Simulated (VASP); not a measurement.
A run of VASP 6.6.1 is set up as follows.

The input INCAR:

```
ALGO = Normal ; EDIFF = 1E-6
ENCUT = 400 ; GGA = PE
GGA_COMPAT = False ; ISIF = 2
ISMEAR = -1 ; LASPH = True
LCHARG = False ; LREAL = False
LWAVE = False ; NBANDS = 42
NELM = 120 ; PREC = Accurate
SIGMA = 0.1
```

KPOINTS

```
k-points
0
Gamma
  3 3 3
```

The input POSCAR:

```
Ga2Ag2Se3
1.0
    0.0000000000      6.0491190000      0.0000002700
    6.0491190000      0.0000000000      0.0000002700
    3.0245597500      3.0245597500     -5.5093267300
Ag Ga Se
2 2 3
Direct
   -0.0489068115     -0.0480794183      0.1437019463
    0.7268685670      0.3718593499      0.4316504381
    0.6659904595      0.5221910070     -0.1300247225
    0.1991854418      0.7092392199      0.5207811019
    0.5526982417      0.1136138065      0.2748739100
    0.3344080978      0.3852525266      0.7871855141
    0.1922140242      0.6056342264      0.2239021710
```

Potentials or basis: VASP PAW PBE potentials, release 64 (Ag, Ga_d, Se).

The run is started by

```bash
$ cat potpaw_PBE.64/Ag/POTCAR potpaw_PBE.64/Ga_d/POTCAR potpaw_PBE.64/Se/POTCAR > POTCAR
$ mpirun -np 1 vasp_std > vasp.out
```

Q: Predict the largest force.

A: 0.015 eV/Å.

Q: Predict the pressure.

A: -1.5 GPa.

Q: Estimate the band gap on the k mesh.

A: 0.82 eV.

Forces on the atoms (eV/Å):
```
Ag   0.010 -0.001  0.006
Ag  -0.004  0.003  0.002
Ga   0.012  0.001  0.003
Ga   0.008  0.000 -0.009
Se   0.001  0.002 -0.004
Se  -0.014 -0.006 -0.001
Se  -0.012  0.000  0.003
```

A k mesh can miss the band edges. PBE gaps usually lie below the measured ones, often by a third to a half.

The PBE single point behind this (7 atoms in its input) took 1.7 min of wall time on one MPI rank of Intel Xeon 8481C. The host was shared with other jobs.
